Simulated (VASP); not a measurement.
# NbAs (I4_1md) in VASP: further runs

Aim: see how the results for NbAs move with the level of theory and the settings. Levels: PBEsol, r2SCAN. Tasks: single point.

Everything below comes from runs of VASP 6.6.1. Logs are shortened: lines on timing, memory, paths and dates and some standing lists are left out, and cuts for length are marked.

## 1. The cell of the first run

It takes space group I4_1md (No. 109, tetragonal). The conventional cell has a = 3.381 Å, b = 3.381 Å, c = 11.442 Å, α = 90.00°, β = 90.00°, γ = 90.00°. Within 3.4 Å of Nb (site symmetry 2mm) lie 6 As at 2.54 to 2.58 Å and 8 Nb at 3.32 to 3.38 Å. As (site symmetry 2mm) has 6 Nb at 2.54 to 2.58 Å and 8 As at 3.32 to 3.38 Å within 3.4 Å.

## 2. Single point, PBEsol (16.35 Å³/atom)

INCAR

```
PREC = Accurate
ENCUT = 520
EDIFF = 1E-6
ISMEAR = -1
SIGMA = 0.05
LREAL = F
LASPH = T
NELM = 100
ALGO = Normal
ISIF = 2
LWAVE = F
LCHARG = F
GGA = PS
NBANDS = 26
```

KPOINTS

```
regular mesh
0
Gamma
  11 11 11
```

POSCAR

```
NbAs
1.0
   -1.6906186857      1.6906186857      5.7207828749
    1.6906186857     -1.6906186857      5.7207828749
    1.6906186857      1.6906186857     -5.7207828749
Nb As
2 2
Direct
    0.5000000000      0.0000000000      0.5000000000
    0.7500000000      0.7500000000      0.0000000000
    0.9160000000      0.4160000000      0.5000000000
    0.1660000000      0.1660000000      0.0000000000
```

Potentials or basis: VASP PAW PBE potentials, release 64 (Nb_sv, As).

Run with:

```bash
> cat potpaw_PBE.64/Nb_sv/POTCAR potpaw_PBE.64/As/POTCAR > POTCAR
> mpirun -np 1 vasp_std > vasp.out
```

OUTCAR:

```text
PREC = Accurate
   ENCUT = 520
   EDIFF = 1E-6
   ISMEAR = -1
   LREAL = F
   LASPH = T
   NELM = 100
   ISIF = 2
   GGA = PS

 ion  position               nearest neighbor table
   1  0.500  0.000  0.500-   4 2.54   4 2.54   3 2.58   3 2.58   3 2.58   3 2.58
   2  0.750  0.750  0.000-   3 2.54   3 2.54   4 2.58   4 2.58   4 2.58   4 2.58
   3  0.916  0.416  0.500-   2 2.54   2 2.54   1 2.58   1 2.58   1 2.58   1 2.58
   4  0.166  0.166  0.000-   1 2.54   1 2.54   2 2.58   2 2.58   2 2.58   2 2.58

  LATTYP: Found a body centered tetragonal cell.
 ALAT       =     3.3812373714
 C/A-ratio  =     3.3838398471

  Lattice vectors:

 A1 = (  -1.6906186857,   1.6906186857,   5.7207828749)
 A2 = (   1.6906186857,  -1.6906186857,   5.7207828749)
 A3 = (   1.6906186857,   1.6906186857,  -5.7207828749)

Analysis of symmetry for initial positions (statically):
=====================================================================
 Subroutine PRICEL returns:
 Original cell was already a primitive cell.

 Routine SETGRP: Setting up the symmetry group for a
 body centered tetragonal supercell.

 Subroutine GETGRP returns: Found  8 space group operations
 (whereof  4 operations were pure point group operations)
 out of a pool of 16 trial point group operations.

The static configuration has the point symmetry C_2v.
 The point group associated with its full space group is C_4v.

Analysis of symmetry for dynamics (positions and initial velocities):
=====================================================================
 Subroutine PRICEL returns:
 Original cell was already a primitive cell.

 Routine SETGRP: Setting up the symmetry group for a
 body centered tetragonal supercell.

 Subroutine GETGRP returns: Found  8 space group operations
 (whereof  4 operations were pure point group operations)
 out of a pool of 16 trial point group operations.

The dynamic configuration has the point symmetry C_2v.
 The point group associated with its full space group is C_4v.

 Subroutine INISYM returns: Found  8 space group operations
 (whereof  4 operations are pure point group operations),
 and found     1 'primitive' translations

----------------------------------------------------------------------------------------

                                     Primitive cell

  volume of cell :      65.4044

  direct lattice vectors                    reciprocal lattice vectors
    -1.690618686  1.690618686  5.720782875     0.000000000  0.295749718  0.087400625
     1.690618686 -1.690618686  5.720782875     0.295749718  0.000000000  0.087400625
     1.690618686  1.690618686 -5.720782875     0.295749718  0.295749718  0.000000000

  length of vectors
     6.200301588  6.200301588  6.200301588     0.308393847  0.308393847  0.418253263

  position of ions in fractional coordinates (direct lattice)
     0.500000000  0.000000000  0.500000000
     0.750000000  0.750000000  0.000000000
     0.916000000  0.416000000  0.500000000
     0.166000000  0.166000000  0.000000000

  ion indices of the primitive-cell ions
   primitive index   ion index
                 1           1
                 2           2
                 3           3
                 4           4

----------------------------------------------------------------------------------------

 KPOINTS: regular mesh

Automatic generation of k-mesh.
 Grid dimensions read from file:
 generate k-points for:   11   11   11

 Generating k-lattice:

  Cartesian coordinates                     Fractional coordinates (reciprocal lattice)
     0.000000000  0.026886338  0.007945511     0.090909091 -0.000000000  0.000000000
     0.026886338  0.000000000  0.007945511    -0.000000000  0.090909091  0.000000000
     0.026886338  0.026886338  0.000000000     0.000000000  0.000000000  0.090909091

  Length of vectors
     0.028035804  0.028035804  0.038023024

  Shift w.r.t. Gamma in fractional coordinates (k-lattice)
     0.000000000  0.000000000  0.000000000

 Subroutine IBZKPT returns following result:
 ===========================================

 Found    126 irreducible k-points:

 Following reciprocal coordinates:
            Coordinates               Weight
  0.000000  0.000000  0.000000      1.000000
  0.090909 -0.000000  0.000000      8.000000
  0.181818 -0.000000  0.000000      8.000000
  0.272727 -0.000000  0.000000      8.000000
  0.363636  0.000000 -0.000000      8.000000
  0.454545 -0.000000  0.000000      8.000000
[... 16 lines left out ...]
 -0.272727  0.181818 -0.000000     16.000000
 -0.181818  0.181818  0.000000      4.000000
 [... further k-points ...]
   k-points           NKPTS =    126   k-points in BZ     NKDIM =    126   number of bands    NBANDS=     26
   number of dos      NEDOS =    301   number of ions     NIONS =      4
   total plane-waves  NPLWV = 110592
   dimension x,y,z NGX =    48 NGY =   48 NGZ =   48
   dimension x,y,z NGXF=    96 NGYF=   96 NGZF=   96
   ions per type =               2   2
   NGX,Y,Z   is equivalent  to a cutoff of  12.87, 12.87, 12.87 a.u.
   NGXF,Y,Z  is equivalent  to a cutoff of  25.74, 25.74, 25.74 a.u.
 SYSTEM =  unknown system
   PREC   = accura    normal or accurate (medium, high low for compatibility)
   ISTART =      0    job   : 0-new  1-cont  2-samecut
   ICHARG =      2    charge: 1-file 2-atom 10-const
   ISPIN  =      1    spin polarized calculation?
   LNONCOLLINEAR =      F non collinear calculations
   LSORBIT =      F    spin-orbit coupling
   LASPH  =      T    aspherical Exc in radial PAW
   ENCUT  =  520.0 eV  38.22 Ry    6.18 a.u.  11.53 11.53 11.53*2*pi/ulx,y,z
   NELM   =    100;   NELMIN=  2; NELMDL= -5     # of ELM steps
   EDIFF  = 0.1E-05   stopping-criterion for ELM
   LREAL  =      F    real-space projection
   EDIFFG = 0.1E-04   stopping-criterion for IOM
   NSW    =      0    number of steps for IOM
   IBRION =     -1    ionic relax: 0-MD 1-quasi-New 2-CG
   NFREE  =      0    steps in history (QN), initial steepest desc. (CG)
   ISIF   =      2    stress and relaxation
   ISYM   =      2    0-nonsym 1-usesym 2-fastsym
   POTIM  = 0.5000    time-step for ionic-motion
   TEBEG  =    0.0;   TEEND  =   0.0 temperature during run
   PSTRESS=    0.0 pullay stress
   NELECT =      36.0000    total number of electrons
   NUPDOWN=      -1.0000    fix difference up-down
   EMIN   =  10.00;   EMAX   =-10.00  energy-range for DOS
   EFERMI =   0.00;   METHOD = LEGACY
   ISMEAR =    -1;   SIGMA  =   0.05  broadening in eV -4-tet -1-fermi 0-gaus
   EFERMI_NEDOS =   21; number of points for ismear=-14 and -15
   IALGO  =     38    algorithm
   IMIX   =      4    mixing-type and parameters
     AMIX     =   0.40;   BMIX     =  1.00
     AMIX_MAG =   1.60;   BMIX_MAG =  1.00
  volume/ion in A,a.u.               =      16.35       110.34
  Fermi-wavevector in a.u.,A,eV,Ry     =   1.341653  2.535356 24.490917  1.800032
  Thomas-Fermi vector in A             =   2.469869
   LORBIT       =      0    0 simple, 1 ext, 2 COOP (PROOUT), +10 PAW based schemes
   GGA     = PS    functional components
   LHFCALC =     F    Hartree Fock is set to
   AEXX    =    0.0000 exact exchange contribution
   IVDW    =     0    specifies the selected vdW correction
   LEPSILON=     F    determine dielectric tensor
   LRPA    =     F    only Hartree local field effects (RPA)
 non-spin polarized calculation
  energy-cutoff  :      520.00
  volume of cell :       65.40
 maximum number of plane-waves:      1781
 NGX is ok and might be reduce to    48

 number of electron      36.0000000 magnetization

 Free energy of the ion-electron system (eV)
  ---------------------------------------------------
  ext. energy  EPLUGINS =         0.00000000
  ---------------------------------------------------
  free energy    TOTEN  =       -35.01636653 eV

  energy without entropy =      -35.01047465  energy(sigma->0) =      -35.01342059

 E-fermi :  10.3110     XC(G=0): -12.2666

 val. band max:       10.3027170447   @ k =  -0.1818  -0.4545   0.1818
 cond. band min:      10.3297974229   @ k =  -0.1818   0.2727   0.1818
 fundamental gap:      0.0270803782
 Fermi energy:        10.3110125311

 k-point     1 :       0.0000    0.0000    0.0000
  band No.  band energies     occupation
      1     -44.5706      2.00000
      2     -44.5315      2.00000
      3     -20.9072      2.00000
      4     -20.7316      2.00000
      5     -20.7316      2.00000
      6     -20.5519      2.00000
[... 18 lines left out ...]
     25      14.5941      0.00000
     26      14.5945      0.00000

 k-point     2 :       0.0909   -0.0000    0.0000
  band No.  band energies     occupation
      1     -44.5687      2.00000
      2     -44.5308      2.00000
      3     -20.8995      2.00000
      4     -20.7534      2.00000
      5     -20.7297      2.00000
      6     -20.5734      2.00000
[... 18 lines left out ...]
     25      14.6720      0.00000
     26      14.9682      0.00000

 k-point     3 :       0.1818   -0.0000    0.0000
  band No.  band energies     occupation
      1     -44.5635      2.00000
      2     -44.5290      2.00000
      3     -20.8837      2.00000
      4     -20.8055      2.00000
      5     -20.7244      2.00000
      6     -20.6265      2.00000
[... 18 lines left out ...]
     25      15.0297      0.00000
     26      15.8025      0.00000

 k-point     4 :       0.2727   -0.0000    0.0000
  band No.  band energies     occupation
      1     -44.5563      2.00000
      2     -44.5270      2.00000
      3     -20.9133      2.00000
      4     -20.8224      2.00000
      5     -20.7174      2.00000
      6     -20.6893      2.00000
[... 18 lines left out ...]
     25      15.1680      0.00000
     26      16.5928      0.00000

 k-point     5 :       0.3636    0.0000   -0.0000
  band No.  band energies     occupation
      1     -44.5494      2.00000
      2     -44.5255      2.00000
      3     -20.9778      2.00000
      4     -20.8108      2.00000
      5     -20.7288      2.00000
      6     -20.7108      2.00000
[... 18 lines left out ...]
     25      15.0710      0.00000
     26      16.9762      0.00000

 k-point     6 :       0.4545   -0.0000    0.0000
  band No.  band energies     occupation
      1     -44.5449      2.00000
      2     -44.5250      2.00000
      3     -21.0184      2.00000
      4     -20.8223      2.00000
      5     -20.7263      2.00000
      6     -20.7069      2.00000
[... 427 lines left out ...]
 k-point    21 :      -0.4545    0.1818   -0.0000
  band No.  band energies     occupation
      1     -44.5393      2.00000
      2     -44.5212      2.00000
      3     -21.0033      2.00000
      4     -20.8150      2.00000
      5     -20.7778      2.00000
      6     -20.7150      2.00000
[... 18 lines left out ...]
     25      14.8341      0.00000
     26      16.8012      0.00000

 k-point    22 :      -0.3636    0.1818    0.0000
  band No.  band energies     occupation
      1     -44.5444      2.00000
      2     -44.5210      2.00000
      3     -20.9631      2.00000
      4     -20.8150      2.00000
      5     -20.7686      2.00000
      6     -20.7249      2.00000
[... 18 lines left out ...]
     25      14.9549      0.00000
     26      16.7997      0.00000

 k-point    23 :      -0.2727    0.1818   -0.0000
  band No.  band energies     occupation
      1     -44.5513      2.00000
      2     -44.5225      2.00000
      3     -20.9000      2.00000
      4     -20.8285      2.00000
      5     -20.7759      2.00000
      6     -20.6828      2.00000
[... 18 lines left out ...]
     25      14.9526      0.00000
     26      16.3953      0.00000

 k-point    24 :      -0.1818    0.1818    0.0000
  band No.  band energies     occupation
      1     -44.5578      2.00000
      2     -44.5251      2.00000
      3     -20.8724      2.00000
      4     -20.8114      2.00000
      5     -20.7810      2.00000
      6     -20.6263      2.00000
[... 18 lines left out ...]
     25      14.4589      0.00000
     26      15.9943      0.00000

 [... further k-points ...]

------------------------ aborting loop because EDIFF is reached ----------------------------------------

  FORCE on cell =-STRESS in cart. coord.  units (eV):
  Direction    XX          YY          ZZ          XY          YZ          ZX
  --------------------------------------------------------------------------------------
  -------------------------------------------------------------------------------------
  Total        4.0814644      4.0814644      3.9133238      0.0000000      0.0000000      0.0000000
  in kB       99.9815376     99.9815376     95.8626824      0.0000000      0.0000000      0.0000000
  external PRESSURE =      98.6085859 kB  Pullay stress =       0.0000000 kB

 VOLUME and BASIS-vectors are now :
 -----------------------------------------------------------------------------
  energy-cutoff  :      520.00
  volume of cell :       65.40
      direct lattice vectors                 reciprocal lattice vectors
    -1.690618686  1.690618686  5.720782875     0.000000000  0.295749718  0.087400625
     1.690618686 -1.690618686  5.720782875     0.295749718  0.000000000  0.087400625
     1.690618686  1.690618686 -5.720782875     0.295749718  0.295749718  0.000000000

 POSITION                                       TOTAL-FORCE (eV/Angst)
 -----------------------------------------------------------------------------------
      0.00000      1.69062      0.00000        -0.000000      0.000000     -0.374140
      0.00000      0.00000      8.58117         0.000000     -0.000000     -0.374140
      0.00000      1.69062      4.75969         0.000000     -0.000000      0.374140
      0.00000      0.00000      1.89930        -0.000000      0.000000      0.374140
 -----------------------------------------------------------------------------------
    total drift:                               -0.000000     -0.000000     -0.000720

  FREE ENERGIE OF THE ION-ELECTRON SYSTEM (eV)
  ---------------------------------------------------
  free  energy   TOTEN  =       -35.0163665332 eV

  energy  without entropy=      -35.0104746479  energy(sigma->0) =      -35.01342059
```

Wall time 3.2 min (1 thread of Intel Xeon 6975P-C (Granite Rapids), shared host); peak memory 0.45 GiB.

Results:

- Free energy: -35.0164 eV
- Pressure: 9.9 GPa
- Largest force: 0.374 eV/Å
- Band gap on the k mesh: 0.03 eV (least direct gap 0.09 eV)

Forces on the atoms (eV/Å):
```
Nb   0.000  0.000 -0.374
Nb   0.000  0.000 -0.374
As   0.000  0.000  0.374
As   0.000  0.000  0.374
```

Stress tensor (GPa, compression positive):
```
10.00  0.00  0.00
 0.00 10.00  0.00
 0.00  0.00  9.59
```

Levels at points of the mesh, in eV from the valence-band top:
```csv
k point,band 14,band 15,band 16,band 17,band 18,band 19,band 20,band 21,band 22,band 23
"(0.00, 0.00, 0.00)",-2.34,-2.22,-1.84,-1.42,-1.42,0.80,1.44,2.63,3.30,3.30
```

Caveat: the cell stands under pressure; the PAW data sets were made with another functional, which shifts forces and pressure a little. A k mesh can miss the band edges.

## 3. Single point, r2SCAN

This run uses another cell than the first one, of 17.74 Å³/atom.

POSCAR

```
NbAs
1.0
   -1.7372798033      1.7372798033      5.8786766238
    1.7372798033     -1.7372798033      5.8786766238
    1.7372798033      1.7372798033     -5.8786766238
Nb As
2 2
Direct
    0.5000000000      0.0000000000      0.5000000000
    0.7500000000      0.7500000000      0.0000000000
    0.9160000000      0.4160000000      0.5000000000
    0.1660000000      0.1660000000      0.0000000000
```

INCAR.step1

```
  ALGO = Normal
  EDIFF = 1E-4
  ENCUT = 520
  GGA = PE
  ISMEAR = -1
  LASPH = T
  LCHARG = F
  LREAL = F
  LWAVE = T
  NBANDS = 26
  NELM = 60
  PREC = Accurate
  SIGMA = 0.05
```

INCAR.step2

```
  ALGO = Normal
  EDIFF = 1E-6
  ENCUT = 520
  ISIF = 2
  ISMEAR = -1
  ISTART = 1
  LASPH = T
  LCHARG = T
  LELF = T
  LMIXTAU = T
  LREAL = F
  LVHAR = T
  LWAVE = F
  METAGGA = R2SCAN
  NBANDS = 26
  NELM = 60
  PREC = Accurate
  SIGMA = 0.05
```

KPOINTS

```
k-points
0
Gamma
  11 11 11
```

Potentials or basis: VASP PAW PBE potentials, release 64 (Nb_sv, As).

Run with:

```bash
> cat potpaw_PBE.64/Nb_sv/POTCAR potpaw_PBE.64/As/POTCAR > POTCAR
> cp INCAR.step1 INCAR
> mpirun -np 1 vasp_std > vasp.out
> cp INCAR.step2 INCAR
> mpirun -np 1 vasp_std > vasp.out
```

Run time: 49 min. Hardware: 1 thread of Oxide Virtual Turin-like, shared host; peak memory 0.44 GiB.

Results (log left out):

```
Free energy            : -82.2605 eV
Pressure               : -1.6 GPa
Largest force          : 0.255 eV/Å
Band gap on the k mesh : zero (bands 18 and 19 overlap by 0.03 eV)
```

Forces on the atoms (eV/Å):
```
Nb   0.000  0.000 -0.255
Nb   0.000  0.000 -0.255
As   0.000  0.000  0.255
As   0.000  0.000  0.255
```

Stress tensor (GPa, compression positive):
```
-2.23  0.00  0.00
 0.00 -2.23  0.00
 0.00  0.00 -0.30
```

Levels at points of the mesh, in eV from the Fermi level:
| k point | band 15 | band 16 | band 17 | band 18 | band 19 | band 20 | band 21 | band 22 |
| --- | --- | --- | --- | --- | --- | --- | --- | --- |
| (0.00, 0.00, 0.00) | -2.06 | -1.70 | -1.51 | -1.51 | 0.74 | 1.33 | 2.48 | 3.03 |

Caveat: the PAW data sets were made with another functional, which shifts forces and pressure a little.

## 4. Single point, r2SCAN

This run uses another cell than the first one, of 18.09 Å³/atom.

POSCAR

```
NbAs
1.0
   -1.7485611571      1.7485611571      5.9168509183
    1.7485611571     -1.7485611571      5.9168509183
    1.7485611571      1.7485611571     -5.9168509183
Nb As
2 2
Direct
    0.5000000000      0.0000000000      0.5000000000
    0.7500000000      0.7500000000      0.0000000000
    0.9160000000      0.4160000000      0.5000000000
    0.1660000000      0.1660000000      0.0000000000
```

INCAR.step1

```
SYSTEM = NbAs
ALGO = Normal
EDIFF = 1E-4
ENCUT = 520
GGA = PE
ISMEAR = -1
LASPH = .TRUE.
LCHARG = .FALSE.
LREAL = .FALSE.
LWAVE = .TRUE.
NBANDS = 26
NELM = 60
PREC = Accurate
SIGMA = 0.05
```

INCAR.step2

```
SYSTEM = NbAs
ALGO = Normal
EDIFF = 1E-7
ENCUT = 520
ISIF = 2
ISMEAR = -1
ISTART = 1
LASPH = .TRUE.
LCHARG = .FALSE.
LMIXTAU = .TRUE.
LREAL = .FALSE.
LWAVE = .FALSE.
METAGGA = R2SCAN
NBANDS = 26
NELM = 60
PREC = Accurate
SIGMA = 0.05
```

KPOINTS

```
k-points
0
G
  11 11 11
  0 0 0
```

Run with:

```bash
> cat potpaw_PBE.64/Nb_sv/POTCAR potpaw_PBE.64/As/POTCAR > POTCAR
> cp INCAR.step1 INCAR
> mpirun -np 1 vasp_std > vasp.out
> cp INCAR.step2 INCAR
> mpirun -np 1 vasp_std > vasp.out
```

Wall time 55 min (1 thread of Oxide Virtual Turin-like, shared host); peak memory 0.45 GiB.

Results (log left out):

```
Free energy            : -82.2334 eV
Pressure               : -4.7 GPa
Largest force          : 0.232 eV/Å
Band gap on the k mesh : zero (bands 18 and 19 overlap by 0.03 eV)
```

Forces on the atoms (eV/Å):
```
Nb   0.000  0.000 -0.232
Nb   0.000  0.000 -0.232
As   0.000  0.000  0.232
As   0.000  0.000  0.232
```

Stress tensor (GPa, compression positive):
```
-5.42  0.00  0.00
 0.00 -5.42  0.00
 0.00  0.00 -3.17
```

Levels at points of the mesh, in eV from the Fermi level:
| k point | band 15 | band 16 | band 17 | band 18 | band 19 | band 20 | band 21 | band 22 |
| --- | --- | --- | --- | --- | --- | --- | --- | --- |
| (0.00, 0.00, 0.00) | -2.01 | -1.66 | -1.49 | -1.49 | 0.71 | 1.29 | 2.41 | 2.94 |

Caveat: the cell stands under tension; the PAW data sets were made with another functional, which shifts forces and pressure a little.

## 5. Overview

```csv
level,cell,gap on the mesh (eV),pressure (GPa),largest force (eV/Å)
PBEsol,"a = 6.200 Å, angles 148.4, 148.4, 45.4°, 4 atoms",0.03,9.9,0.37
r2SCAN,"a = 6.371 Å, angles 148.4, 148.4, 45.4°, 4 atoms",none,-1.6,0.26
r2SCAN,"a = 6.413 Å, angles 148.4, 148.4, 45.4°, 4 atoms",none,-4.7,0.23
```

Alike in all rows: task single point; potentials or basis VASP PAW PBE potentials, release 64 (Nb_sv, As); no spin polarisation; k mesh 11 × 11 × 11; cutoff (eV) 520; smearing fermi-dirac 0.05 eV.

Caveats: the PAW data sets were made with another functional, which shifts forces and pressure a little; the cell stands under pressure (at least some runs); the cell stands under tension (at least some runs).

Total energies depend on the potentials used, so only differences within one code and one set of settings carry meaning.

The gap in the log of VASP goes by the Fermi energy; the results here count the filled bands.